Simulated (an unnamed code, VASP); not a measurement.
## Two plane-wave programs on Bi

```xyz
2
Lattice="2.2730 1.3123 3.9540 -2.2730 1.3123 3.9540 0.0000 -2.6246 3.9540" Properties=species:S:1:pos:R:3 pbc="T T T"
Bi    0.0000    0.0000    2.7744
Bi    0.0000    0.0000    9.0876
```

Alike in both runs: task electric field gradients; functional PBE; k mesh 11 × 11 × 11; occupations fermi-dirac, width 0.03 eV; no spin polarisation.

|  | VASP | unnamed code |
| --- | --- | --- |
| version | VASP 6.6.1 | unnamed code |
| potentials or method | VASP PAW PBE potentials, release 64 (Bi_d) | PAW with the unnamed code's default frozen-core files, scalar-relativistic |
| plane-wave cutoff (eV) | 520 | 420 |
| valence electrons in the cell | 30 | 30 |

```tsv
	VASP	unnamed code	unnamed code less VASP
pressure (GPa)	1.7	1.8	+0.06
traceless stress, the component that is largest in VASP (GPa)	0.08	0.08	0.000
rms of the force components (eV/Å)	0.114	0.110	-0.0043
size of Vzz on the site where it differs most (V/Å²)	34.2	36.5	+2.22
```

Atom by atom the forces differ by 0.004 eV/Å (rms over components).

Neither program's run includes spin-orbit coupling.

Run times:

- unnamed code: 17 s of wall time on 1 thread (processor not recorded), started by `dft run input.yaml --threads 1 --pin off --max-ram 2048MiB --backend cpu --events-out ev --progress --plain --runs-dir out`.

Each run was timed once on a host shared with other jobs, which can slow it. A run may also have computed things that aren't shown. The unnamed code was a development build. These times show the scale of the cost.
